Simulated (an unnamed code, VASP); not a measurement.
VO2: VASP beside the unnamed code

```xyz
6
Lattice="4.5546 0.0000 0.0000 0.0000 4.5546 0.0000 0.0000 0.0000 2.8528" Properties=species:S:1:pos:R:3 pbc="T T T"
V     0.0000    0.0000    0.0000
V     2.2773    2.2773    1.4264
O     1.3668    1.3668    0.0000
O     0.9105    3.6441    1.4264
O     3.1878    3.1878    0.0000
O     3.6441    0.9105    1.4264
```

Alike in both runs: task single point; functional r2SCAN; k mesh 4 × 4 × 7; occupations gaussian, width 0.05 eV; collinear spin.

|  | VASP | unnamed code |
| --- | --- | --- |
| version | VASP 6.6.1 | unnamed code |
| potentials or method | VASP PAW PBE potentials, release 64 (V_sv, O) | scalar-relativistic, plane waves, PAW |
| plane-wave cutoff (eV) | 660 | 500 |
| valence electrons in the cell | 50 | 50 |

|  | VASP | unnamed code | unnamed code less VASP |
| --- | --- | --- | --- |
| gap on the k mesh at the Fermi level (eV) | none | none | - |
| pressure (GPa) | -3.7 | -3.3 | +0.37 |
| traceless stress, the component that is largest in VASP (GPa) | -2.25 | -1.27 | +0.981 |
| rms of the force components (eV/Å) | 0.027 | 0.130 | +0.1024 |
| net moment per atom (μB) | 0.00 | 0.00 | 0.000 |
| size of the moment on the site where the two differ most (μB) | 0.75 | 0.65 | -0.105 |

VASP's potentials were made for PBE, not for r2SCAN. Site moments also hang on the region over which each program counts them. Atom by atom the forces differ by 0.102 eV/Å (rms over components). A gap of «none» marks a metal or a gap that the smearing closes. The unnamed code's warnings: specified occupation not kept, stability check not made, symmetry narrowed by occupation matrices.

How long it took:

- unnamed code: 13 s of wall time on 8 threads of an Arm Neoverse V2, started by `dft run input.yaml --threads 8 --pin off --max-ram 12288MiB --backend cpu --events-out ev --progress --plain --runs-dir out`.

Each time is that of a single run on a host shared with other jobs, which can slow it. A time includes anything else that the run computed. The unnamed code was a development build. These times show the scale of the cost.
